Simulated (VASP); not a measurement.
# Cu in VASP: notebook, part 2 of 2

VASP 6.6.1. The steps go on from the part before.

### Step 4. Single point, PBE0, collinear spin

File POSCAR:

```
Cu
1.0
   14.0000000000      0.0000000000      0.0000000000
    0.0000000000     14.4000000000      0.0000000000
    0.0000000000      0.0000000000     14.8000000000
Cu
1
Direct
    0.5000000000      0.5000000000      0.5000000000
```

File INCAR.step1:

```
PREC     = Accurate       # precision mode
ENCUT    = 520            # plane-wave cutoff, eV
EDIFF    = 1E-5           # SCF threshold, eV
ISMEAR   = -1             # smearing method
SIGMA    = 0.01           # smearing width, eV
LREAL    = F              # projectors in reciprocal space
LASPH    = T              # aspherical terms in the spheres
NELM     = 200            # most SCF steps
ALGO     = Normal         # electronic algorithm
ISIF     = 2              # what is computed and relaxed
LWAVE    = T              # write WAVECAR
LCHARG   = F              # write CHGCAR
ISPIN    = 2              # spin polarisation
MAGMOM   = 1              # initial moments
LORBIT   = 11             # projections on sites
LMAXMIX  = 4              # l up to which the mixer works
NBANDS   = 16             # bands
GGA      = PE             # functional
ISYM     = 0            
GGA_COMPAT= F
```

File INCAR.step2:

```
PREC     = Accurate       # precision mode
ENCUT    = 520            # plane-wave cutoff, eV
EDIFF    = 1E-6           # SCF threshold, eV
ISMEAR   = -1             # smearing method
SIGMA    = 0.01           # smearing width, eV
LREAL    = F              # projectors in reciprocal space
LASPH    = T              # aspherical terms in the spheres
NELM     = 200            # most SCF steps
ALGO     = Normal         # electronic algorithm
ISIF     = 2              # what is computed and relaxed
LWAVE    = F              # write WAVECAR
LCHARG   = F              # write CHGCAR
ISPIN    = 2              # spin polarisation
MAGMOM   = 1              # initial moments
LORBIT   = 11             # projections on sites
LMAXMIX  = 4              # l up to which the mixer works
GGA      = PE             # functional
LHFCALC  = T              # exact exchange
AEXX     = 0.25           # exact-exchange fraction
PRECFOCK = Normal       
NBANDS   = 16             # bands
ISTART   = 1            
ISYM     = 0            
GGA_COMPAT= F
```

File KPOINTS:

```
Automatic mesh
0
Gamma
  1 1 1
```

Potentials or basis: VASP PAW PBE potentials, release 64 (Cu).

The run is started by

```console
$ cat potpaw_PBE.64/Cu/POTCAR > POTCAR
$ cp INCAR.step1 INCAR
$ mpirun -np 1 vasp_gam > vasp.out
$ cp INCAR.step2 INCAR
$ mpirun -np 1 vasp_gam > vasp.out
```

OUTCAR:

```text
PREC = Accurate
   ENCUT = 520
   EDIFF = 1E-6
   ISMEAR = -1
   LREAL = F
   LASPH = T
   NELM = 200
   ISIF = 2
   ISPIN = 2
   LORBIT = 11
   GGA = PE
   LHFCALC = T
   AEXX = 0.25
   PRECFOCK = Normal
   ISTART = 1
   ISYM = 0

 ion  position               nearest neighbor table
   1  0.500  0.500  0.500-

IMPORTANT INFORMATION: All symmetrisations will be switched off!
NOSYMM: (Re-)initialisation of all symmetry stuff for point group C_1.

----------------------------------------------------------------------------------------

                                     Primitive cell

  volume of cell :    2983.6800

  direct lattice vectors                    reciprocal lattice vectors
    14.000000000  0.000000000  0.000000000     0.071428571  0.000000000  0.000000000
     0.000000000 14.400000000  0.000000000     0.000000000  0.069444444  0.000000000
     0.000000000  0.000000000 14.800000000     0.000000000  0.000000000  0.067567568

  length of vectors
    14.000000000 14.400000000 14.800000000     0.071428571  0.069444444  0.067567568

  position of ions in fractional coordinates (direct lattice)
     0.500000000  0.500000000  0.500000000

  ion indices of the primitive-cell ions
[... 133 lines left out ...]
 Fermi energy:        -5.2811032158

 spin component 2

 k-point     1 :       0.0000    0.0000    0.0000
  band No.  band energies     occupation
      1      -6.9220      1.00000
      2      -6.9220      1.00000
      3      -6.9219      1.00000
      4      -6.9219      1.00000
      5      -6.9219      1.00000
      6      -2.7799      0.00000
[... 8 lines left out ...]
     15       0.9301      0.00000
     16       0.9558      0.00000

------------------------ aborting loop because EDIFF is reached ----------------------------------------

  FORCE on cell =-STRESS in cart. coord.  units (eV):
  Direction    XX          YY          ZZ          XY          YZ          ZX
  --------------------------------------------------------------------------------------
  -------------------------------------------------------------------------------------
  Total       -0.0236623     -0.0269292     -0.0258598      0.0000000     -0.0000000     -0.0000001
  in kB       -0.0127062     -0.0144604     -0.0138862      0.0000000     -0.0000000     -0.0000001
  external PRESSURE =      -0.0136843 kB  Pullay stress =       0.0000000 kB

 VOLUME and BASIS-vectors are now :
 -----------------------------------------------------------------------------
  energy-cutoff  :      520.00
  volume of cell :     2983.68
      direct lattice vectors                 reciprocal lattice vectors
    14.000000000  0.000000000  0.000000000     0.071428571  0.000000000  0.000000000
     0.000000000 14.400000000  0.000000000     0.000000000  0.069444444  0.000000000
     0.000000000  0.000000000 14.800000000     0.000000000  0.000000000  0.067567568

 POSITION                                       TOTAL-FORCE (eV/Angst)
 -----------------------------------------------------------------------------------
      7.00000      7.20000      7.40000         0.000000      0.000000      0.000000
 -----------------------------------------------------------------------------------
    total drift:                                0.000000      0.000000      0.000000

  FREE ENERGIE OF THE ION-ELECTRON SYSTEM (eV)
  ---------------------------------------------------
  free  energy   TOTEN  =        -0.7958740812 eV

  energy  without entropy=       -0.7958740812  energy(sigma->0) =       -0.79587408

 total charge

# of ion       s       p       d       tot
------------------------------------------
    1        0.343   0.000   9.490   9.833

 magnetization (x)

# of ion       s       p       d       tot
------------------------------------------
    1        0.343   0.000  -0.034   0.310
```

Run time: 14 min. Hardware: 1 thread of Oxide Virtual Turin-like, shared host; peak memory 2.7 GiB.

Results:

* Free energy: -0.7959 eV
* Pressure: 0.0 GPa
* Band gap on the k mesh: 2.75 eV
* Net moment: 1.00 μB per cell
* Site moments: Cu +0.31 μB
* Valence electrons inside the program's atomic spheres: Cu 9.83

Caveat: the PAW data sets were made with another functional, which shifts forces and pressure a little.

### Step 5. The runs side by side

```csv
level,grid for exact exchange (PRECFOCK),share of exact exchange,screening parameter,gap on the mesh (eV),pressure (GPa),moment (μB)
PBE,-,-,-,0.83,0.0,1.00
HSE06,Normal,0.25,0.2079 1/Å,1.97,0.0,1.00
PBE0,Normal,0.25,-,2.75,0.0,1.00
```

Alike in all rows: task single point; potentials or basis VASP PAW PBE potentials, release 64 (Cu); spin collinear; cell as given; k mesh 1 × 1 × 1; cutoff (eV) 520; smearing fermi-dirac 0.01 eV.

On the cell as given the gap runs from 0.83 eV (PBE) to 2.75 eV (PBE0).

Caveats: the PAW data sets were made with another functional, which shifts forces and pressure a little (at least some runs).

Absolute energies hang on the potentials; compare differences alone.
